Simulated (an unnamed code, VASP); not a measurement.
**One calculation of Ir, two programs**

```
Ir
1.0
     0.00000    1.90609    1.90609
     1.90609    0.00000    1.90609
     1.90609    1.90609    0.00000
Ir
1
Direct
  0.00000 0.00000 0.00000
```

Alike in both runs: task single point; functional LDA; k mesh 14 × 14 × 14; occupations methfessel-paxton of order 1, width 0.01 eV; no spin polarisation.

|  | VASP | unnamed code |
| --- | --- | --- |
| version | VASP 6.6.1 | unnamed code |
| potentials or method | VASP PAW LDA potentials, release 64 (Ir), cutoff 520 eV | plane waves (420 eV) with PAW, scalar-relativistic |
| valence electrons in the cell | 9 | 17 |

```csv
,VASP,unnamed code,unnamed code less VASP
pressure (GPa),2.4,-0.2,-2.59
```

LDA's correlation is that of Perdew and Zunger in VASP and of Perdew and Wang (1992) in the unnamed code. VASP's potentials hold 9 valence electrons a cell and the unnamed code's 17, so a difference there can come from the potentials and not from the codes.

Neither program's run includes spin-orbit coupling.

Time and hardware:

- unnamed code: 0.58 s of wall time on 2 threads of an Arm Neoverse V2, started by `dft run input.yaml --threads 2 --pin off --max-ram 5120MiB --backend cpu --events-out ev --progress --plain --runs-dir out`.

Each run was timed once on a shared host, so it is rough. A run may also have computed things that aren't shown. The unnamed code was a development build.
